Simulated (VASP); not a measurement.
Runs of VASP 6.6.1 on NiO. The structure is that of space group F-43m (No. 216), or close to it. The cells are those of the table. 

```tsv
task	level	potentials or basis	cell	k mesh	cutoff (eV)	grid for exact exchange (PRECFOCK)	share of exact exchange	gap on the mesh (eV)	pressure (GPa)	moment (μB)
single point	PBEsol-based global hybrid with 25 % exact exchange	VASP PAW PBE potentials, release 64 (Ni, O)	a = 3.169 Å, angles 60.0°, 2 atoms	5 × 5 × 5	520	Normal	0.25	none	-9.3	2.00
single point	PBE	VASP PAW PBE potentials, release 64 (Ni_sv_GW, O_h)	a = 3.169 Å, angles 60.0°, 2 atoms	10 × 10 × 10	1340	-	-	none	0.5	(a)
relaxation of cell and atoms	B3LYP	VASP PAW PBE potentials, release 64 (Ni, O)	relaxed from a = 3.169 Å, angles 60.0°, 2 atoms	5 × 5 × 5	600	Normal	0.2	none	0.1	2.00
single point	B3LYP	VASP PAW PBE potentials, release 64 (Ni, O)	a = 3.177 Å, angles 60.0°, 2 atoms	5 × 5 × 5	520	Normal	0.2	none	0.6	2.00
```

Alike in all rows: spin collinear, ferromagnetic start; smearing fermi-dirac 0.05 eV.

Question: Estimate the missing entries.

Answer: (a) 1.94.

Caveats: some runs use coarse meshes; a cell with one magnetic atom can't hold antiferromagnetic order, which such compounds often take; the PAW data sets were made with another functional, which shifts forces and pressure a little (at least some runs); semilocal functionals often make such compounds metallic where correlation or magnetic order opens a gap, which also shifts bond lengths (at least some runs).

A gap of «none» marks levels without a gap at the run's occupations.

The runs don't all hold the same shells in valence.

Run times: 4 timed runs behind this (inputs of 2 atoms) took 4.5 to 80 min of wall time each, on one MPI rank of various AMD EPYC and Intel Xeon processors. Of these: PBE single point, 4.5 min; B3LYP single point, 29 min; B3LYP cell relaxation, 80 min. Launch command: `mpirun -np 1 vasp_std > vasp.out`. This isn't a like-for-like benchmark. The hosts were shared, so the times are rough.
